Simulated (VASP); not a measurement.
Here is a VASP 6.6.1 calculation.

File INCAR:

```
ALGO = Normal
EDIFF = 1E-7
EDIFFG = -0.01
ENCUT = 600
GGA = PE
GGA_COMPAT = F
IBRION = 2
ISIF = 4
ISMEAR = 0
ISPIN = 2
KPAR = 4
LASPH = T
LCHARG = F
LDAU = T
LDAUJ = 0 0
LDAUL = 2 -1
LDAUPRINT = 1
LDAUTYPE = 2
LDAUU = 3.25 0
LMAXMIX = 4
LORBIT = 11
LREAL = F
LWAVE = F
MAGMOM = 0.93 0.93 -0.06 -0.06 -0.06 -0.06
NELM = 200
NELMIN = 4
NSW = 60
PREC = Accurate
SIGMA = 0.05
```

KPOINTS

```
k-points
0
Gamma
  6 6 6
```

Contents of POSCAR:

```
VO2
1.0
    4.4499438175      0.0000000000      0.0000000000
    0.0000000000      4.4516236530     -0.0000000028
    0.0000000000      0.0000000019      3.0066300204
V O
2 4
Direct
    0.0000000000      0.0000000000      0.0000000000
    0.5000000000      0.5000000000      0.5000000000
    0.2985542182      0.2991256893      0.0000000000
    0.2014457818      0.7991256893      0.5000000000
    0.7014457818      0.7008743107      0.0000000000
    0.7985542182      0.2008743107      0.5000000000
```

Potentials or basis: VASP PAW PBE potentials, release 64 (V_sv, O).

The run is started by

```bash
$ cat potpaw_PBE.64/V_sv/POTCAR potpaw_PBE.64/O/POTCAR > POTCAR
$ mpirun -np 4 vasp_std > vasp.out
```

Task: Predict the net moment.

Result: 2.00 μB per cell.

Task: What does it give for the band gap on the k mesh?

Result: 1.04 eV (least direct gap 1.30 eV).

Task: Estimate the site moments.

Result: V +1.06; O -0.04 μB.

Forces on the atoms (eV/Å):
```
V    0.000  0.000  0.000
V    0.000  0.000  0.000
O    0.006  0.004  0.000
O   -0.006  0.004  0.000
O   -0.006 -0.004  0.000
O    0.006 -0.004  0.000
```

A k mesh can miss the band edges.

Run time: the PBE+U cell relaxation behind this (6 atoms in its input) took 1.7 min (wall time) on 4 MPI ranks of AMD EPYC 9755. The host was shared, so the time is rough.
